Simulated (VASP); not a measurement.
# LaN in VASP: notebook

LaN is run at these levels: LDA; tasks: single point.

Program: VASP 6.6.1. These are calculated values, not measurements. Logs are shortened: lines on timing, memory, paths and dates and some standing lists are left out, and cuts for length are marked.

## Step 1: The cell of the first run

The typed cell holds 4 atoms: a = 4.136 Å, b = 4.136 Å, c = 5.923 Å, α = 90.00°, β = 90.00°, γ = 120.00°.

## Step 2: Single point, LDA

INCAR reads:

```
SYSTEM = LaN
PREC = Accurate
ENCUT = 520
EDIFF = 1E-6
ISMEAR = 0
SIGMA = 0.01
LREAL = .FALSE.
LASPH = .TRUE.
NELM = 80
ALGO = Normal
ISIF = 2
LWAVE = .FALSE.
LCHARG = .TRUE.
GGA = CA
LELF = .TRUE.
LVHAR = .TRUE.
NBANDS = 24
```

KPOINTS reads:

```
regular mesh
0
G
  6 6 4
  0 0 0
```

POSCAR reads:

```
LaN
1.0
    4.1362225300      0.0000000000      0.0000000000
   -2.0681112700      3.5820737900      0.0000000000
    0.0000000000      0.0000000000      5.9225931000
La N
2 2
Direct
    0.3256030295      0.6629105165      0.9926948240
    0.6633562128      0.3309999039      0.4926350378
    0.3310473034      0.6647745629      0.4058361249
    0.6580552623      0.3293403257      0.9058543765
```

Potentials or basis: VASP PAW LDA potentials, release 64 (La, N).

The run is started by

```bash
> cat potpaw_LDA.64/La/POTCAR potpaw_LDA.64/N/POTCAR > POTCAR
> mpirun -np 1 vasp_std > vasp.out
```

OUTCAR:

```text
SYSTEM = LaN
   PREC = Accurate
   ENCUT = 520
   EDIFF = 1E-6
   ISMEAR = 0
   LREAL = .FALSE.
   LASPH = .TRUE.
   NELM = 80
   ISIF = 2
   GGA = CA

 ion  position               nearest neighbor table
   1  0.326  0.663  0.993-   4 2.44   4 2.44   4 2.45   3 2.45
   2  0.663  0.331  0.493-   3 2.44   3 2.44   3 2.45   4 2.45
   3  0.331  0.665  0.406-   2 2.44   2 2.44   2 2.45   1 2.45
   4  0.658  0.329  0.906-   1 2.44   1 2.44   1 2.45   2 2.45

  LATTYP: Found a hexagonal cell.
 ALAT       =     4.1362225300
 C/A-ratio  =     1.4318845413

  Lattice vectors:

 A1 = (   4.1362225300,   0.0000000000,   0.0000000000)
 A2 = (  -2.0681112700,   3.5820737900,   0.0000000000)
 A3 = (   0.0000000000,   0.0000000000,   5.9225931000)

Analysis of symmetry for initial positions (statically):
=====================================================================
 Subroutine PRICEL returns:
 Original cell was already a primitive cell.

 Routine SETGRP: Setting up the symmetry group for a
 hexagonal supercell.

 Subroutine GETGRP returns: Found  1 space group operations
 (whereof  1 operations were pure point group operations)
 out of a pool of 24 trial point group operations.

The static configuration has the point symmetry C_1 .

Analysis of symmetry for dynamics (positions and initial velocities):
=====================================================================
 Subroutine PRICEL returns:
 Original cell was already a primitive cell.

 Routine SETGRP: Setting up the symmetry group for a
 hexagonal supercell.

 Subroutine GETGRP returns: Found  1 space group operations
 (whereof  1 operations were pure point group operations)
 out of a pool of 24 trial point group operations.

The dynamic configuration has the point symmetry C_1 .

 Subroutine INISYM returns: Found  1 space group operations
 (whereof  1 operations are pure point group operations),
 and found     1 'primitive' translations

----------------------------------------------------------------------------------------

                                     Primitive cell

  volume of cell :      87.7506

  direct lattice vectors                    reciprocal lattice vectors
     4.136222530  0.000000000  0.000000000     0.241766489  0.139583948  0.000000000
    -2.068111270  3.582073790  0.000000000     0.000000000  0.279167895  0.000000000
     0.000000000  0.000000000  5.922593100     0.000000000  0.000000000  0.168844961

  length of vectors
     4.136222530  4.136222535  5.922593100     0.279167895  0.279167895  0.168844961

  position of ions in fractional coordinates (direct lattice)
     0.325603030  0.662910516  0.992694824
     0.663356213  0.330999904  0.492635038
     0.331047303  0.664774563  0.405836125
     0.658055262  0.329340326  0.905854377

  ion indices of the primitive-cell ions
   primitive index   ion index
                 1           1
                 2           2
                 3           3
                 4           4

----------------------------------------------------------------------------------------

 KPOINTS: regular mesh

Automatic generation of k-mesh.
 Grid dimensions read from file:
 generate k-points for:    6    6    4

 Generating k-lattice:

  Cartesian coordinates                     Fractional coordinates (reciprocal lattice)
     0.040294415  0.023263991  0.000000000     0.166666667  0.000000000  0.000000000
     0.000000000  0.046527983  0.000000000     0.000000000  0.166666667  0.000000000
     0.000000000  0.000000000  0.042211240     0.000000000  0.000000000  0.250000000

  Length of vectors
     0.046527983  0.046527983  0.042211240

  Shift w.r.t. Gamma in fractional coordinates (k-lattice)
     0.000000000  0.000000000  0.000000000

 Subroutine IBZKPT returns following result:
 ===========================================

 Found     76 irreducible k-points:

 Following reciprocal coordinates:
            Coordinates               Weight
  0.000000  0.000000  0.000000      1.000000
  0.166667  0.000000  0.000000      2.000000
  0.000000  0.166667  0.000000      2.000000
 -0.166667  0.166667  0.000000      2.000000
  0.333333  0.000000  0.000000      2.000000
  0.000000  0.333333  0.000000      2.000000
[... 16 lines left out ...]
  0.000000  0.166667  0.250000      2.000000
 -0.166667  0.166667  0.250000      2.000000
 [... further k-points ...]
   k-points           NKPTS =     76   k-points in BZ     NKDIM =     76   number of bands    NBANDS=     24
   number of dos      NEDOS =    301   number of ions     NIONS =      4
   total plane-waves  NPLWV =  49152
   dimension x,y,z NGX =    32 NGY =   32 NGZ =   48
   dimension x,y,z NGXF=    64 NGYF=   64 NGZF=   96
   ions per type =               2   2
   NGX,Y,Z   is equivalent  to a cutoff of  12.86, 12.86, 13.47 a.u.
   NGXF,Y,Z  is equivalent  to a cutoff of  25.72, 25.72, 26.95 a.u.
 SYSTEM =  LaN
   PREC   = accura    normal or accurate (medium, high low for compatibility)
   ISTART =      0    job   : 0-new  1-cont  2-samecut
   ICHARG =      2    charge: 1-file 2-atom 10-const
   ISPIN  =      1    spin polarized calculation?
   LNONCOLLINEAR =      F non collinear calculations
   LSORBIT =      F    spin-orbit coupling
   LASPH  =      T    aspherical Exc in radial PAW
   ENCUT  =  520.0 eV  38.22 Ry    6.18 a.u.   7.69  7.69 11.01*2*pi/ulx,y,z
   NELM   =     80;   NELMIN=  2; NELMDL= -5     # of ELM steps
   EDIFF  = 0.1E-05   stopping-criterion for ELM
   LREAL  =      F    real-space projection
   EDIFFG = 0.1E-04   stopping-criterion for IOM
   NSW    =      0    number of steps for IOM
   IBRION =     -1    ionic relax: 0-MD 1-quasi-New 2-CG
   NFREE  =      0    steps in history (QN), initial steepest desc. (CG)
   ISIF   =      2    stress and relaxation
   ISYM   =      2    0-nonsym 1-usesym 2-fastsym
   POTIM  = 0.5000    time-step for ionic-motion
   TEBEG  =    0.0;   TEEND  =   0.0 temperature during run
   PSTRESS=    0.0 pullay stress
   NELECT =      32.0000    total number of electrons
   NUPDOWN=      -1.0000    fix difference up-down
   EMIN   =  10.00;   EMAX   =-10.00  energy-range for DOS
   EFERMI =   0.00;   METHOD = LEGACY
   ISMEAR =     0;   SIGMA  =   0.01  broadening in eV -4-tet -1-fermi 0-gaus
   EFERMI_NEDOS =   21; number of points for ismear=-14 and -15
   IALGO  =     38    algorithm
   IMIX   =      4    mixing-type and parameters
     AMIX     =   0.40;   BMIX     =  1.00
     AMIX_MAG =   1.60;   BMIX_MAG =  1.00
  volume/ion in A,a.u.               =      21.94       148.04
  Fermi-wavevector in a.u.,A,eV,Ry     =   1.169611  2.210244 18.612627  1.367990
  Thomas-Fermi vector in A             =   2.306081
   LORBIT       =      0    0 simple, 1 ext, 2 COOP (PROOUT), +10 PAW based schemes
   GGA     = CA    functional components
   LHFCALC =     F    Hartree Fock is set to
   AEXX    =    0.0000 exact exchange contribution
   IVDW    =     0    specifies the selected vdW correction
   LEPSILON=     F    determine dielectric tensor
   LRPA    =     F    only Hartree local field effects (RPA)
 non-spin polarized calculation
 Gauss-broadening in eV      SIGMA  =   0.01
  energy-cutoff  :      520.00
  volume of cell :       87.75
 maximum number of plane-waves:      2398
   NGX = 15   NGY = 15   NGZ = 23

 number of electron      32.0000001 magnetization

 Free energy of the ion-electron system (eV)
  ---------------------------------------------------
  ext. energy  EPLUGINS =         0.00000000
  ---------------------------------------------------
  free energy    TOTEN  =       -34.72918747 eV

  energy without entropy =      -34.72918747  energy(sigma->0) =      -34.72918747

 E-fermi :   6.2088     XC(G=0):  -9.9703

 val. band max:        6.0914282684   @ k =   0.3333   0.3333   0.0000
 cond. band min:       7.0922357924   @ k =   0.0000   0.0000   0.0000
 fundamental gap:      1.0008075240
 Fermi energy:         6.2088288489

 k-point     1 :       0.0000    0.0000    0.0000
  band No.  band energies     occupation
      1     -24.9453      2.00000
      2     -24.7335      2.00000
      3      -9.8951      2.00000
      4      -8.6450      2.00000
      5      -8.6390      2.00000
      6      -8.3573      2.00000
[... 16 lines left out ...]
     23       9.3942      0.00000
     24       9.5806      0.00000

 k-point     2 :       0.1667    0.0000    0.0000
  band No.  band energies     occupation
      1     -24.9177      2.00000
      2     -24.7307      2.00000
      3      -9.8570      2.00000
      4      -8.9137      2.00000
      5      -8.7975      2.00000
      6      -8.7077      2.00000
[... 16 lines left out ...]
     23       9.5201      0.00000
     24       9.6189      0.00000

 k-point     3 :       0.0000    0.1667    0.0000
  band No.  band energies     occupation
      1     -24.9179      2.00000
      2     -24.7304      2.00000
      3      -9.8580      2.00000
      4      -8.9160      2.00000
      5      -8.7969      2.00000
      6      -8.7105      2.00000
[... 16 lines left out ...]
     23       9.5226      0.00000
     24       9.6227      0.00000

 k-point     4 :      -0.1667    0.1667    0.0000
  band No.  band energies     occupation
      1     -24.9179      2.00000
      2     -24.7304      2.00000
      3      -9.8582      2.00000
      4      -8.9165      2.00000
      5      -8.7966      2.00000
      6      -8.7115      2.00000
[... 16 lines left out ...]
     23       9.5226      0.00000
     24       9.6232      0.00000

 k-point     5 :       0.3333    0.0000    0.0000
  band No.  band energies     occupation
      1     -24.8543      2.00000
      2     -24.7326      2.00000
      3      -9.9005      2.00000
      4      -9.4637      2.00000
      5      -9.1200      2.00000
      6      -8.8317      2.00000
[... 16 lines left out ...]
     23       9.6347      0.00000
     24       9.6943      0.00000

 k-point     6 :       0.0000    0.3333    0.0000
  band No.  band energies     occupation
      1     -24.8552      2.00000
      2     -24.7316      2.00000
      3      -9.9057      2.00000
      4      -9.4643      2.00000
      5      -9.1233      2.00000
      6      -8.8338      2.00000
[... 16 lines left out ...]
     23       9.6300      0.00000
     24       9.6961      0.00000
[... 379 lines left out ...]
 k-point    21 :       0.0000    0.0000    0.2500
  band No.  band energies     occupation
      1     -24.9151      2.00000
      2     -24.7653      2.00000
      3      -9.7207      2.00000
      4      -8.6032      2.00000
      5      -8.5988      2.00000
      6      -8.5826      2.00000
[... 16 lines left out ...]
     23       9.4233      0.00000
     24       9.6963      0.00000

 k-point    22 :       0.1667    0.0000    0.2500
  band No.  band energies     occupation
      1     -24.8909      2.00000
      2     -24.7586      2.00000
      3      -9.7653      2.00000
      4      -9.0543      2.00000
      5      -8.7829      2.00000
      6      -8.6611      2.00000
[... 16 lines left out ...]
     23       9.5391      0.00000
     24       9.6854      0.00000

 k-point    23 :       0.0000    0.1667    0.2500
  band No.  band energies     occupation
      1     -24.8910      2.00000
      2     -24.7585      2.00000
      3      -9.7652      2.00000
      4      -9.0547      2.00000
      5      -8.7830      2.00000
      6      -8.6633      2.00000
[... 16 lines left out ...]
     23       9.5438      0.00000
     24       9.6861      0.00000

 k-point    24 :      -0.1667    0.1667    0.2500
  band No.  band energies     occupation
      1     -24.8910      2.00000
      2     -24.7584      2.00000
      3      -9.7653      2.00000
      4      -9.0544      2.00000
      5      -8.7831      2.00000
      6      -8.6640      2.00000
[... 16 lines left out ...]
     23       9.5452      0.00000
     24       9.6891      0.00000

 [... further k-points ...]

------------------------ aborting loop because EDIFF is reached ----------------------------------------

  FORCE on cell =-STRESS in cart. coord.  units (eV):
  Direction    XX          YY          ZZ          XY          YZ          ZX
  --------------------------------------------------------------------------------------
  -------------------------------------------------------------------------------------
  Total       -2.5778316     -2.5966194     -2.3183852      0.0309957      0.0013078      0.0003452
  in kB      -47.0668150    -47.4098468    -42.3297658      0.5659283      0.0238784      0.0063021
  external PRESSURE =     -45.6021426 kB  Pullay stress =       0.0000000 kB

 VOLUME and BASIS-vectors are now :
 -----------------------------------------------------------------------------
  energy-cutoff  :      520.00
  volume of cell :       87.75
      direct lattice vectors                 reciprocal lattice vectors
     4.136222530  0.000000000  0.000000000     0.241766489  0.139583948  0.000000000
    -2.068111270  3.582073790  0.000000000     0.000000000  0.279167895  0.000000000
     0.000000000  0.000000000  5.922593100     0.000000000  0.000000000  0.168844961

 POSITION                                       TOTAL-FORCE (eV/Angst)
 -----------------------------------------------------------------------------------
     -0.02421      2.37459      5.87933         0.017599      0.007093     -0.003727
      2.05924      1.18567      2.91768        -0.016709     -0.003203      0.002550
     -0.00554      2.38127      2.40360        -0.020988     -0.009244      0.000843
      2.04075      1.17972      5.36501         0.020098      0.005354      0.000335
 -----------------------------------------------------------------------------------
    total drift:                               -0.000001      0.000019     -0.000391

  FREE ENERGIE OF THE ION-ELECTRON SYSTEM (eV)
  ---------------------------------------------------
  free  energy   TOTEN  =       -34.7291874686 eV

  energy  without entropy=      -34.7291874686  energy(sigma->0) =      -34.72918747
```

Wall time 2.1 min (1 thread of Intel Xeon 6975P-C (Granite Rapids), shared host); peak memory 0.29 GiB.

Results:

```yaml
Free_energy: -34.7292 eV
Pressure: -4.6 GPa
Largest_force: 0.023 eV/Å
Band_gap_on_the_k_mesh: 1.00 eV (least direct gap 1.47 eV)
```

Forces on the atoms (eV/Å):
```
La   0.018  0.007 -0.004
La  -0.017 -0.003  0.003
N   -0.021 -0.009  0.001
N    0.020  0.005  0.000
```

Caveat: the cell stands under tension; spin-orbit coupling is left out, which moves the levels of the heavy elements. A k mesh can miss the band edges.

## Step 3: Single point, LDA

INCAR reads:

```
ALGO     = Normal         # electronic algorithm
EDIFF    = 1E-6           # SCF threshold, eV
ENCUT    = 520            # plane-wave cutoff, eV
ISIF     = 2              # what is computed and relaxed
ISMEAR   = 0              # smearing method
LASPH    = True           # aspherical terms in the spheres
LCHARG   = False          # write CHGCAR
LREAL    = False          # projectors in reciprocal space
LWAVE    = False          # write WAVECAR
NBANDS   = 24             # bands
NELM     = 80             # most SCF steps
PREC     = Accurate       # precision mode
SIGMA    = 0.01           # smearing width, eV
```

KPOINTS reads:

```
k-points
0
Gamma
  6 6 4
```

POSCAR reads:

```
LaN
1.0
    4.1362225300      0.0000000000      0.0000000000
   -2.0681112700      3.5820737900      0.0000000000
    0.0000000000      0.0000000000      5.9225931000
La N
2 2
Direct
    0.3266880669      0.6632093917      0.9929402786
    0.6631351549      0.3312059101      0.4926017493
    0.3297810560      0.6641405920      0.4058775400
    0.6584575002      0.3294694129      0.9056008065
```

Potentials or basis: VASP PAW LDA potentials, release 64 (La, N).

The run is started by

```bash
> cat potpaw_LDA.64/La/POTCAR potpaw_LDA.64/N/POTCAR > POTCAR
> mpirun -np 1 vasp_std > vasp.out
```

Run time: 1.8 min. Hardware: 1 thread of Intel Xeon 6975P-C (Granite Rapids), shared host; peak memory 0.29 GiB.

The run converged. Its results:

| Quantity | Value |
| --- | --- |
| Free energy | -34.7293 eV |
| Pressure | -4.5 GPa |
| Largest force | 0.035 eV/Å |
| Band gap on the k mesh | 1.00 eV (least direct gap 1.47 eV) |

Forces on the atoms (eV/Å):
```
La  -0.006  0.002 -0.024
La  -0.020 -0.017  0.013
N   -0.006  0.006 -0.001
N    0.031  0.009  0.013
```

Stress tensor (GPa, compression positive):
```
-4.70  0.03 -0.01
 0.03 -4.75 -0.01
-0.01 -0.01 -4.20
```

Levels at points of the mesh, in eV from the valence-band top:
| k point | band 14 | band 15 | band 16 | band 17 | band 18 | band 19 |
| --- | --- | --- | --- | --- | --- | --- |
| (0.00, 0.00, 0.00) | -1.68 | -1.52 | -0.47 | 1.00 | 2.70 | 2.71 |
| (0.50, 0.00, 0.00) | -0.82 | -0.64 | -0.29 | 1.60 | 2.30 | 2.79 |
| (0.00, 0.50, 0.00) | -0.82 | -0.63 | -0.29 | 1.61 | 2.29 | 2.78 |
| (0.50, 0.50, 0.00) | -0.82 | -0.63 | -0.29 | 1.62 | 2.28 | 2.78 |
| (0.00, 0.00, 0.50) | -2.08 | -1.95 | -1.94 | 2.20 | 2.21 | 3.22 |
| (0.50, 0.00, 0.50) | -1.11 | -0.87 | -0.86 | 2.32 | 2.34 | 3.28 |
| (0.00, 0.50, 0.50) | -1.11 | -0.86 | -0.86 | 2.32 | 2.33 | 3.27 |
| (0.50, 0.50, 0.50) | -1.11 | -0.86 | -0.86 | 2.31 | 2.32 | 3.27 |

Caveat: the cell stands under tension; spin-orbit coupling is left out, which moves the levels of the heavy elements. A k mesh can miss the band edges.
